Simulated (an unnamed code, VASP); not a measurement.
## One calculation of Li, two programs

```
Li
1.0
     0.00000    2.01175    2.01175
     2.01175    0.00000    2.01175
     2.01175    2.01175    0.00000
Li
1
Direct
  0.00000 0.00000 0.00000
```

Alike in both runs: task relaxation of cell and atoms; functional PBE; k mesh 17 × 17 × 17; occupations fermi-dirac, width 0.08 eV; no spin polarisation.

|  | VASP | unnamed code |
| --- | --- | --- |
| version | VASP 6.6.1 | unnamed code |
| potentials or method | VASP PAW PBE potentials, release 64 (Li_sv) | PAW with the unnamed code's default frozen-core files, scalar-relativistic |
| plane-wave cutoff (eV) | 600 | 420 |
| valence electrons in the cell | 3 | 3 |

```tsv
	VASP	unnamed code	unnamed code less VASP
relaxed volume (Å³/atom)	20.11	20.20	+0.089
relaxed cell length with the largest relative difference (Å)	3.052	3.057	+0.0045
```

Noted on VASP's run: the cutoff is short for stress, so the pressure is rough; the volume moved by over 15 %.

How long it took:

|  | VASP | unnamed code |
| --- | --- | --- |
| wall time | not given | 4.8 s |
| run on | 1 core | 1 thread |
| processor | AMD EPYC 7R43 (Zen 3) | AMD EPYC 7R43 (Zen 3) |
| launch command | `mpirun -np 1 vasp_std > vasp.out` | `dft run input.yaml --threads 1 --pin off --max-ram 2048MiB --backend cpu --events-out ev --progress --plain --runs-dir out` |

Each run was timed once on a host shared with other jobs, which can slow it. The unnamed code's time covers its whole relaxation, of 5 steps. The unnamed code was a development build. These times show the scale of the cost.
